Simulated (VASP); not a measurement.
A run of VASP 6.6.1:

INCAR

```
ALGO     = Normal         # electronic algorithm
DIPOL    = 0.5 0.5 0.293
EDIFF    = 1E-7           # SCF threshold, eV
ENCUT    = 520            # plane-wave cutoff, eV
GGA      = CA             # functional
IDIPOL   = 3            
ISIF     = 2              # what is computed and relaxed
ISMEAR   = -1             # smearing method
LASPH    = T              # aspherical terms in the spheres
LCHARG   = F              # write CHGCAR
LDIPOL   = T            
LREAL    = F              # projectors in reciprocal space
LWAVE    = F              # write WAVECAR
NBANDS   = 20             # bands
NELM     = 100            # most SCF steps
PREC     = Accurate       # precision mode
SIGMA    = 0.02           # smearing width, eV
```

The input KPOINTS:

```
k-points
0
Gamma
  12 12 1
```

POSCAR

```
WSe2
1.0
    3.3278589548      0.0000000000      0.0000000000
   -1.6639294774      2.8820103951      0.0000000000
    0.0000000000      0.0000000000     30.7219297216
W Se
1 2
Direct
    0.0000000000      0.0000000000      0.2929503479
    0.3333333333      0.6666666667      0.3473969715
    0.6666666667      0.3333333333      0.2385037243
```

Potentials or basis: VASP PAW LDA potentials, release 64 (W_sv, Se).

Command:

```sh
$ cat potpaw_LDA.64/W_sv/POTCAR potpaw_LDA.64/Se/POTCAR > POTCAR
$ mpirun -np 1 vasp_std > vasp.out
```

Hardware: 1 thread of Intel(R) Xeon(R) 6975P-C (Granite Rapids), on a shared host.

Question: Estimate the wall time of this run.

Answer: Wall time 2.6 min on 1 thread of Intel(R) Xeon(R) 6975P-C (Granite Rapids) (shared host), peak memory 0.4 GiB. Counts: scf iterations 25, k points 19.
